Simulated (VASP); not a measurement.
Input of a VASP 6.6.1 run:

INCAR

```
SYSTEM = Sn3Se
ALGO = Normal
EDIFF = 1E-6
ENCUT = 500
GGA = PE
GGA_COMPAT = .False.
ISIF = 2
ISMEAR = 0
LASPH = .True.
LCHARG = .False.
LREAL = .False.
LWAVE = .False.
NBANDS = 32
NELM = 120
PREC = Accurate
SIGMA = 0.1
```

The input KPOINTS:

```
k-points
0
Gamma
  4 4 4
  0 0 0
```

Contents of POSCAR:

```
Sn3Se
1.0
    4.7418790000      0.0000000000      0.0000000000
    0.0000000000      4.7418790000      0.0000000000
    0.0000000000      0.0000000000      4.7418790000
Sn Se
3 1
Direct
    0.0000000000      0.5000000000      0.5000000000
    0.5000000000      0.0000000000      0.5000000000
    0.5000000000      0.5000000000      0.0000000000
    0.0000000000      0.0000000000      0.0000000000
```

Potentials or basis: VASP PAW PBE potentials, release 64 (Sn_d, Se).

Launch:

```sh
$ cat potpaw_PBE.64/Sn_d/POTCAR potpaw_PBE.64/Se/POTCAR > POTCAR
$ mpirun -np 1 vasp_std > vasp.out
```

Q: Predict the band gap on the k mesh.

A: Zero (bands 24 and 25 overlap by 2.40 eV).

Q: What does it give for the pressure?

A: 0.2 GPa.

Caveat: spin-orbit coupling is left out, which moves the levels of the heavy elements.

Timing: a run of the PBE single point behind this (4 atoms in its input) took 31 s of wall time on one MPI rank of Intel Xeon 8481C. The host was shared with other jobs, which can slow a run.
